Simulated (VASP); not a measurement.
# C (Pm-3m) in VASP: a series of runs

C is run at these levels: PBE; tasks: single point.

All numbers are computed with VASP 6.6.1; they aren't measurements. Logs are shortened: lines on timing, memory, paths and dates and some standing lists are left out, and cuts for length are marked.

### Step 1. The cell of the first run

It takes space group Pm-3m (No. 221, cubic). The conventional cell has a = 1.776 Å, b = 1.776 Å, c = 1.776 Å, α = 90.00°, β = 90.00°, γ = 90.00°. Within 2.4 Å of C (site symmetry m-3m) lie 6 C at 1.78 Å.

### Step 2. Single point, PBE

INCAR

```
PREC = Accurate
ENCUT = 520
EDIFF = 1E-6
ISMEAR = -1
SIGMA = 0.03
LREAL = False
LASPH = True
NELM = 100
ALGO = Normal
ISIF = 2
LWAVE = False
LCHARG = True
GGA = PE
LELF = True
LVHAR = True
NBANDS = 8
```

KPOINTS

```
Automatic mesh
0
Gamma
  15 15 15
```

POSCAR

```
C
1.0
    1.7755632117      0.0000000000      0.0000000000
    0.0000000000      1.7755632117      0.0000000000
    0.0000000000      0.0000000000      1.7755632117
C
1
Direct
    0.0000000000      0.0000000000      0.0000000000
```

Potentials or basis: VASP PAW PBE potentials, release 64 (C).

Launch:

```console
cat potpaw_PBE.64/C/POTCAR > POTCAR
mpirun -np 1 vasp_std > vasp.out
```

OUTCAR:

```text
PREC = Accurate
   ENCUT = 520
   EDIFF = 1E-6
   ISMEAR = -1
   LREAL = False
   LASPH = True
   NELM = 100
   ISIF = 2
   GGA = PE

 ion  position               nearest neighbor table
   1  0.000  0.000  0.000-

  LATTYP: Found a simple cubic cell.
 ALAT       =     1.7755632117

  Lattice vectors:

 A1 = (   1.7755632117,   0.0000000000,   0.0000000000)
 A2 = (   0.0000000000,   1.7755632117,   0.0000000000)
 A3 = (   0.0000000000,   0.0000000000,   1.7755632117)

Analysis of symmetry for initial positions (statically):
=====================================================================
 Subroutine PRICEL returns:
 Original cell was already a primitive cell.

 Routine SETGRP: Setting up the symmetry group for a
 simple cubic supercell.

 Subroutine GETGRP returns: Found 48 space group operations
 (whereof 48 operations were pure point group operations)
 out of a pool of 48 trial point group operations.

The static configuration has the point symmetry O_h .

Analysis of symmetry for dynamics (positions and initial velocities):
=====================================================================
 Subroutine PRICEL returns:
 Original cell was already a primitive cell.

 Routine SETGRP: Setting up the symmetry group for a
 simple cubic supercell.

 Subroutine GETGRP returns: Found 48 space group operations
 (whereof 48 operations were pure point group operations)
 out of a pool of 48 trial point group operations.

The dynamic configuration has the point symmetry O_h .

 Subroutine INISYM returns: Found 48 space group operations
 (whereof 48 operations are pure point group operations),
 and found     1 'primitive' translations

----------------------------------------------------------------------------------------

                                     Primitive cell

  volume of cell :       5.5977

  direct lattice vectors                    reciprocal lattice vectors
     1.775563212  0.000000000  0.000000000     0.563201576  0.000000000  0.000000000
     0.000000000  1.775563212  0.000000000     0.000000000  0.563201576  0.000000000
     0.000000000  0.000000000  1.775563212     0.000000000  0.000000000  0.563201576

  length of vectors
     1.775563212  1.775563212  1.775563212     0.563201576  0.563201576  0.563201576

  position of ions in fractional coordinates (direct lattice)
     0.000000000  0.000000000  0.000000000

  ion indices of the primitive-cell ions
   primitive index   ion index
                 1           1

----------------------------------------------------------------------------------------

 KPOINTS: Automatic mesh

Automatic generation of k-mesh.
 Grid dimensions read from file:
 generate k-points for:   15   15   15

 Generating k-lattice:

  Cartesian coordinates                     Fractional coordinates (reciprocal lattice)
     0.037546772  0.000000000  0.000000000     0.066666667  0.000000000  0.000000000
     0.000000000  0.037546772  0.000000000     0.000000000  0.066666667  0.000000000
     0.000000000  0.000000000  0.037546772     0.000000000  0.000000000  0.066666667

  Length of vectors
     0.037546772  0.037546772  0.037546772

  Shift w.r.t. Gamma in fractional coordinates (k-lattice)
     0.000000000  0.000000000  0.000000000

 Subroutine IBZKPT returns following result:
 ===========================================

 Found    120 irreducible k-points:

 Following reciprocal coordinates:
            Coordinates               Weight
  0.000000  0.000000  0.000000      1.000000
  0.066667  0.000000  0.000000      6.000000
  0.133333  0.000000  0.000000      6.000000
  0.200000  0.000000  0.000000      6.000000
  0.266667  0.000000  0.000000      6.000000
  0.333333  0.000000  0.000000      6.000000
[... 16 lines left out ...]
  0.266667  0.200000  0.000000     24.000000
  0.333333  0.200000  0.000000     24.000000
 [... further k-points ...]
   k-points           NKPTS =    120   k-points in BZ     NKDIM =    120   number of bands    NBANDS=      8
   number of dos      NEDOS =    301   number of ions     NIONS =      1
   total plane-waves  NPLWV =   2744
   dimension x,y,z NGX =    14 NGY =   14 NGZ =   14
   dimension x,y,z NGXF=    28 NGYF=   28 NGZF=   28
   ions per type =               1
   NGX,Y,Z   is equivalent  to a cutoff of  13.11, 13.11, 13.11 a.u.
   NGXF,Y,Z  is equivalent  to a cutoff of  26.22, 26.22, 26.22 a.u.
 SYSTEM =  unknown system
   PREC   = accura    normal or accurate (medium, high low for compatibility)
   ISTART =      0    job   : 0-new  1-cont  2-samecut
   ICHARG =      2    charge: 1-file 2-atom 10-const
   ISPIN  =      1    spin polarized calculation?
   LNONCOLLINEAR =      F non collinear calculations
   LSORBIT =      F    spin-orbit coupling
   LASPH  =      T    aspherical Exc in radial PAW
   ENCUT  =  520.0 eV  38.22 Ry    6.18 a.u.   3.30  3.30  3.30*2*pi/ulx,y,z
   NELM   =    100;   NELMIN=  2; NELMDL= -5     # of ELM steps
   EDIFF  = 0.1E-05   stopping-criterion for ELM
   LREAL  =      F    real-space projection
   EDIFFG = 0.1E-04   stopping-criterion for IOM
   NSW    =      0    number of steps for IOM
   IBRION =     -1    ionic relax: 0-MD 1-quasi-New 2-CG
   NFREE  =      0    steps in history (QN), initial steepest desc. (CG)
   ISIF   =      2    stress and relaxation
   ISYM   =      2    0-nonsym 1-usesym 2-fastsym
   POTIM  = 0.5000    time-step for ionic-motion
   TEBEG  =    0.0;   TEEND  =   0.0 temperature during run
   PSTRESS=    0.0 pullay stress
   NELECT =       4.0000    total number of electrons
   NUPDOWN=      -1.0000    fix difference up-down
   EMIN   =  10.00;   EMAX   =-10.00  energy-range for DOS
   EFERMI =   0.00;   METHOD = LEGACY
   ISMEAR =    -1;   SIGMA  =   0.03  broadening in eV -4-tet -1-fermi 0-gaus
   EFERMI_NEDOS =   21; number of points for ismear=-14 and -15
   IALGO  =     38    algorithm
   IMIX   =      4    mixing-type and parameters
     AMIX     =   0.40;   BMIX     =  1.00
     AMIX_MAG =   1.60;   BMIX_MAG =  1.00
  volume/ion in A,a.u.               =       5.60        37.78
  Fermi-wavevector in a.u.,A,eV,Ry     =   1.463610  2.765822 29.145776  2.142154
  Thomas-Fermi vector in A             =   2.579684
   LORBIT       =      0    0 simple, 1 ext, 2 COOP (PROOUT), +10 PAW based schemes
   GGA     = PE    functional components
   LHFCALC =     F    Hartree Fock is set to
   AEXX    =    0.0000 exact exchange contribution
   IVDW    =     0    specifies the selected vdW correction
   LEPSILON=     F    determine dielectric tensor
   LRPA    =     F    only Hartree local field effects (RPA)
 non-spin polarized calculation
  energy-cutoff  :      520.00
  volume of cell :        5.60
 maximum number of plane-waves:       159
 NGX is ok and might be reduce to    14
   NGX =  7   NGY =  7   NGZ =  7

 number of electron       4.0000000 magnetization

 Free energy of the ion-electron system (eV)
  ---------------------------------------------------
  ext. energy  EPLUGINS =         0.00000000
  ---------------------------------------------------
  free energy    TOTEN  =        -6.46588247 eV

  energy without entropy =       -6.46448049  energy(sigma->0) =       -6.46518148

 E-fermi :  10.6591     XC(G=0): -13.8109

 val. band max:       10.6393882235   @ k =   0.2667   0.2667   0.2000
 cond. band min:      10.6762332123   @ k =   0.4667   0.4000   0.2000
 fundamental gap:      0.0368449888
 Fermi energy:        10.6591359448

 k-point     1 :       0.0000    0.0000    0.0000
  band No.  band energies     occupation
      1     -11.2638      2.00000
      2      20.1026      0.00000
      3      20.1026      0.00000
      4      20.1026      0.00000
      5      36.2702      0.00000
      6      36.2702      0.00000
      7      41.8106      0.00000
      8      66.6895      0.00000

 k-point     2 :       0.0667    0.0000    0.0000
  band No.  band energies     occupation
      1     -11.0901      2.00000
      2      18.8473      0.00000
      3      20.2169      0.00000
      4      20.2169      0.00000
      5      36.4655      0.00000
      6      37.6258      0.00000
      7      41.8094      0.00000
      8      65.5890      0.00000

 k-point     3 :       0.1333    0.0000    0.0000
  band No.  band energies     occupation
      1     -10.5687      2.00000
      2      15.9560      0.00000
      3      20.5550      0.00000
      4      20.5550      0.00000
      5      37.0478      0.00000
      6      40.4115      0.00000
      7      42.1520      0.00000
      8      62.8591      0.00000

 k-point     4 :       0.2000    0.0000    0.0000
  band No.  band energies     occupation
      1      -9.7011      2.00000
      2      12.5162      0.00000
      3      21.0817      0.00000
      4      21.0817      0.00000
      5      38.0049      0.00000
      6      41.0990      0.00000
      7      45.0657      0.00000
      8      59.5040      0.00000

 k-point     5 :       0.2667    0.0000    0.0000
  band No.  band energies     occupation
      1      -8.4897      2.00000
      2       9.0220      2.00000
      3      21.7353      0.00000
      4      21.7353      0.00000
      5      39.3083      0.00000
      6      40.9403      0.00000
      7      48.4074      0.00000
      8      56.2472      0.00000

 k-point     6 :       0.3333    0.0000    0.0000
  band No.  band energies     occupation
      1      -6.9385      2.00000
      2       5.6726      2.00000
      3      22.4190      0.00000
      4      22.4190      0.00000
      5      40.7139      0.00000
      6      40.8908      0.00000
      7      50.8517      0.00000
      8      53.4808      0.00000

 k-point     7 :       0.4000    0.0000    0.0000
  band No.  band energies     occupation
      1      -5.0536      2.00000
      2       2.5585      2.00000
      3      23.0049      0.00000
      4      23.0049      0.00000
      5      40.5176      0.00000
      6      42.5758      0.00000
      7      51.4642      0.00000
      8      51.4642      0.00000

 k-point     8 :       0.4667    0.0000    0.0000
  band No.  band energies     occupation
      1      -2.8540      2.00000
      2      -0.2631      2.00000
      3      23.3485      0.00000
      4      23.3485      0.00000
      5      40.4144      0.00000
      6      43.8678      0.00000
      7      50.3952      0.00000
      8      50.3952      0.00000

 k-point     9 :       0.0667    0.0667    0.0000
  band No.  band energies     occupation
      1     -10.9163      2.00000
      2      18.5779      0.00000
      3      19.3882      0.00000
      4      20.3335      0.00000
      5      37.2423      0.00000
      6      38.3720      0.00000
      7      41.7652      0.00000
      8      64.4539      0.00000

 k-point    10 :       0.1333    0.0667    0.0000
  band No.  band energies     occupation
      1     -10.3954      2.00000
      2      15.9852      0.00000
      3      19.4999      0.00000
      4      20.6695      0.00000
      5      38.0115      0.00000
      6      40.8450      0.00000
      7      42.0574      0.00000
      8      61.6847      0.00000
[... 78 lines left out ...]
 k-point    18 :       0.2667    0.1333    0.0000
  band No.  band energies     occupation
      1      -7.8074      2.00000
      2       9.4521      2.00000
      3      18.3980      0.00000
      4      22.1594      0.00000
      5      38.9928      0.00000
      6      42.1608      0.00000
      7      49.2239      0.00000
      8      54.2683      0.00000

 k-point    19 :       0.3333    0.1333    0.0000
  band No.  band energies     occupation
      1      -6.2656      2.00000
      2       6.1985      2.00000
      3      19.2562      0.00000
      4      22.8287      0.00000
      5      37.5836      0.00000
      6      43.5358      0.00000
      7      51.1172      0.00000
      8      52.4020      0.00000

 k-point    20 :       0.4000    0.1333    0.0000
  band No.  band energies     occupation
      1      -4.3951      2.00000
      2       3.1436      2.00000
      3      20.0525      0.00000
      4      23.4006      0.00000
      5      36.2926      0.00000
      6      45.0861      0.00000
      7      50.2194      0.00000
      8      52.2129      0.00000

 k-point    21 :       0.4667    0.1333    0.0000
  band No.  band energies     occupation
      1      -2.2226      2.00000
      2       0.3686      2.00000
      3      20.5499      0.00000
      4      23.7338      0.00000
      5      35.5090      0.00000
      6      46.6962      0.00000
      7      48.5753      0.00000
      8      51.1782      0.00000

 k-point    22 :       0.2000    0.2000    0.0000
  band No.  band energies     occupation
      1      -8.1542      2.00000
      2      12.1711      0.00000
      3      15.7420      0.00000
      4      22.0253      0.00000
      5      38.6415      0.00000
      6      42.6616      0.00000
      7      48.3974      0.00000
      8      55.2861      0.00000

 k-point    23 :       0.2667    0.2000    0.0000
  band No.  band energies     occupation
      1      -6.9581      2.00000
      2       9.7731      2.00000
      3      15.7036      0.00000
      4      22.6498      0.00000
      5      36.5637      0.00000
      6      43.9500      0.00000
      7      50.6789      0.00000
      8      54.2867      0.00000

 k-point    24 :       0.3333    0.2000    0.0000
  band No.  band energies     occupation
      1      -5.4298      2.00000
      2       6.7764      2.00000
      3      16.4879      0.00000
      4      23.2989      0.00000
      5      34.3617      0.00000
      6      45.2559      0.00000
      7      52.2571      0.00000
      8      53.1089      0.00000

 [... further k-points ...]

------------------------ aborting loop because EDIFF is reached ----------------------------------------

  FORCE on cell =-STRESS in cart. coord.  units (eV):
  Direction    XX          YY          ZZ          XY          YZ          ZX
  --------------------------------------------------------------------------------------
  -------------------------------------------------------------------------------------
  Total        0.0041571      0.0041571      0.0041571     -0.0000000     -0.0000000      0.0000000
  in kB        1.1898531      1.1898531      1.1898531     -0.0000000     -0.0000000      0.0000000
  external PRESSURE =       1.1898531 kB  Pullay stress =       0.0000000 kB

 VOLUME and BASIS-vectors are now :
 -----------------------------------------------------------------------------
  energy-cutoff  :      520.00
  volume of cell :        5.60
      direct lattice vectors                 reciprocal lattice vectors
     1.775563212  0.000000000  0.000000000     0.563201576  0.000000000  0.000000000
     0.000000000  1.775563212  0.000000000     0.000000000  0.563201576  0.000000000
     0.000000000  0.000000000  1.775563212     0.000000000  0.000000000  0.563201576

 POSITION                                       TOTAL-FORCE (eV/Angst)
 -----------------------------------------------------------------------------------
      0.00000      0.00000      0.00000         0.000000      0.000000      0.000000
 -----------------------------------------------------------------------------------
    total drift:                               -0.000000     -0.000000     -0.000000

  FREE ENERGIE OF THE ION-ELECTRON SYSTEM (eV)
  ---------------------------------------------------
  free  energy   TOTEN  =        -6.4658824692 eV

  energy  without entropy=       -6.4644804903  energy(sigma->0) =       -6.46518148
```

It took 1.6 s on 1 thread of Intel Xeon 6975P-C (Granite Rapids), shared host; peak memory 0.1 GiB.

What came out:

- Free energy: -6.4659 eV
- Pressure: 0.1 GPa
- Band gap on the k mesh: zero (bands 2 and 3 overlap by 11.52 eV)

Levels at points of the mesh, in eV from the Fermi level:
| k point | band 1 | band 2 | band 3 | band 4 | band 5 |
| --- | --- | --- | --- | --- | --- |
| (0.00, 0.00, 0.00) | -21.92 | 9.44 | 9.44 | 9.44 | 25.61 |

### Step 3. Single point, PBE (5.37 Å³/atom)

This run uses another cell than the first one, of 5.37 Å³/atom.

INCAR

```
ALGO = Normal
EDIFF = 1E-6
ENCUT = 520
GGA = PE
ISIF = 2
ISMEAR = -1
LASPH = True
LCHARG = True
LELF = True
LREAL = False
LVHAR = True
LWAVE = False
NBANDS = 8
NELM = 60
PREC = Accurate
SIGMA = 0.03
```

KPOINTS

```
k-points
0
Gamma
  15 15 15
```

POSCAR

```
C
1.0
    1.7515661725      0.0000000000      0.0000000000
    0.0000000000      1.7515661725      0.0000000000
    0.0000000000      0.0000000000      1.7515661725
C
1
Direct
    0.0000000000      0.0000000000      0.0000000000
```

Potentials or basis: VASP PAW PBE potentials, release 64 (C).

Launch:

```console
cat potpaw_PBE.64/C/POTCAR > POTCAR
mpirun -np 1 vasp_std > vasp.out
```

Wall time 1.5 s (1 thread of Intel Xeon 6975P-C (Granite Rapids), shared host); peak memory 0.1 GiB.

It converged, with:

| Property | Result |
| --- | --- |
| Free energy | -6.4564 eV |
| Pressure | 13.6 GPa |
| Band gap on the k mesh | zero (bands 2 and 3 overlap by 11.65 eV) |

Levels at points of the mesh, in eV from the Fermi level:
```csv
k point,band 1,band 2,band 3,band 4,band 5,band 6
"(0.00, 0.00, 0.00)",-22.62,9.71,9.71,9.71,25.95,25.95
```

Caveat: the cell stands under pressure.

### Step 4. Single point, PBE (5.49 Å³/atom)

This run uses another cell than the first one, of 5.49 Å³/atom.

INCAR

```
SYSTEM = C
  ALGO = Normal
  EDIFF = 1E-6
  ENCUT = 520
  GGA = PE
  ISIF = 2
  ISMEAR = -1
  LASPH = .TRUE.
  LCHARG = .TRUE.
  LELF = .TRUE.
  LREAL = .FALSE.
  LVHAR = .TRUE.
  LWAVE = .FALSE.
  NBANDS = 8
  NELM = 80
  PREC = Accurate
  SIGMA = 0.03
```

KPOINTS

```
k-points
0
G
  15 15 15
  0 0 0
```

POSCAR

```
C
1.0
    1.7636463210      0.0000000000      0.0000000000
    0.0000000000      1.7636463210      0.0000000000
    0.0000000000      0.0000000000      1.7636463210
C
1
Direct
    0.0000000000      0.0000000000      0.0000000000
```

Launch:

```console
cat potpaw_PBE.64/C/POTCAR > POTCAR
mpirun -np 1 vasp_std > vasp.out
```

Wall time 1.5 s (1 thread of Intel Xeon 6975P-C (Granite Rapids), shared host); peak memory 0.1 GiB.

The run converged. Its results:

- Free energy: -6.4635 eV
- Pressure: 6.5 GPa
- Band gap on the k mesh: zero (bands 2 and 3 overlap by 11.58 eV)

Levels at points of the mesh, in eV from the Fermi level:
| k point | band 1 | band 2 | band 3 | band 4 | band 5 | band 6 | band 7 |
| --- | --- | --- | --- | --- | --- | --- | --- |
| (0.00, 0.00, 0.00) | -22.26 | 9.58 | 9.58 | 9.58 | 25.78 | 25.78 | 31.63 |

Caveat: the cell stands under pressure.

### Step 5. Single point, PBE (5.71 Å³/atom)

This run uses another cell than the first one, of 5.71 Å³/atom.

INCAR

```
  PREC = Accurate
  ENCUT = 520
  EDIFF = 1E-7
  ISMEAR = -1
  SIGMA = 0.03
  LREAL = False
  LASPH = True
  NELM = 60
  ALGO = Normal
  ISIF = 2
  LWAVE = False
  LCHARG = False
  GGA = PE
  NBANDS = 8
```

KPOINTS

```
Automatic mesh
0
Gamma
  15 15 15
```

POSCAR

```
C
1.0
    1.7873222511      0.0000000000      0.0000000000
    0.0000000000      1.7873222511      0.0000000000
    0.0000000000      0.0000000000      1.7873222511
C
1
Direct
    0.0000000000      0.0000000000      0.0000000000
```

Launch:

```console
cat potpaw_PBE.64/C/POTCAR > POTCAR
mpirun -np 1 vasp_std > vasp.out
```

It took 1.5 s on 1 thread of Intel Xeon 6975P-C (Granite Rapids), shared host; peak memory 0.1 GiB.

It converged, with:

```
Free energy            : -6.4640 eV
Pressure               : -5.6 GPa
Band gap on the k mesh : zero (bands 2 and 3 overlap by 11.45 eV)
```

Levels at points of the mesh, in eV from the Fermi level:
```tsv
k point	band 1	band 2	band 3	band 4	band 5
(0.00, 0.00, 0.00)	-21.60	9.31	9.31	9.31	25.44
```

Caveat: the cell stands under tension.

### Step 6. Overview

| cell | gap on the mesh (eV) | pressure (GPa) |
| --- | --- | --- |
| a = 1.776 Å, 1 atom | none | 0.1 |
| a = 1.752 Å, 1 atom | none | 13.6 |
| a = 1.764 Å, 1 atom | none | 6.5 |
| a = 1.787 Å, 1 atom | none | -5.6 |

Alike in all rows: task single point; level PBE; potentials or basis VASP PAW PBE potentials, release 64 (C); no spin polarisation; k mesh 15 × 15 × 15; cutoff (eV) 520; smearing fermi-dirac 0.03 eV.

Caveats: the cell stands under pressure (at least some runs); the cell stands under tension (at least some runs).

Absolute energies hang on the potentials; compare differences alone.
